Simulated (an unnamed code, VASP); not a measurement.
## HfS2: VASP beside the unnamed code

```xyz
6
Lattice="3.6184 0.0000 0.0000 -1.8092 3.1336 0.0000 0.0000 0.0000 23.3218" Properties=species:S:1:pos:R:3 pbc="T T T"
Hf    0.0000    0.0000    5.9555
Hf   -1.8092    1.0445   12.1564
S     0.0000    2.0891    7.4109
S     1.8092    1.0445    4.5000
S    -1.8092    3.1336   13.6118
S     0.0000    2.0891   10.7009
```

Alike in both runs: task single point; functional PBE; dispersion D3(BJ); k mesh 9 × 9 × 1; occupations gaussian, width 0.05 eV; no spin polarisation.

|  | VASP | unnamed code |
| --- | --- | --- |
| version | VASP 6.6.1 | unnamed code |
| potentials or method | VASP PAW PBE potentials, release 64 (Hf_pv, S) | scalar-relativistic, plane waves, PAW |
| plane-wave cutoff (eV) | 400 | 420 |
| valence electrons in the cell | 44 | 76 |

VASP gave:

| Item | Value |
| --- | --- |
| gap on the k mesh at the Fermi level (eV) | 1.13 |
| least direct gap on the mesh (eV) | 1.89 |
| rms of the force components (eV/Å) | 0.064 |

**Question.** Which values does the unnamed code return?

**Answer.** gap on the k mesh at the Fermi level (eV): 1.11; least direct gap on the mesh (eV): 1.88; rms of the force components (eV/Å): 0.038.

VASP's potentials hold 44 valence electrons a cell and the unnamed code's 76, so a difference there can come from the potentials and not from the codes.

Neither program's run includes spin-orbit coupling.

Cost of the runs:

|  | VASP | unnamed code |
| --- | --- | --- |
| wall time | not given | 4.6 s |
| run on | 1 core | 1 thread |
| processor | Intel Xeon 8259CL | AMD EPYC 9R45 (Zen 5) |
| launch command | `mpirun -np 1 vasp_std > vasp.out` | `dft run input.yaml --threads 1 --pin off --max-ram 3072MiB --backend cpu --events-out ev --progress --plain --runs-dir out` |

Each time is that of a single run on a shared host, so it is rough. A run may also have computed things that aren't shown. The unnamed code was a development build.
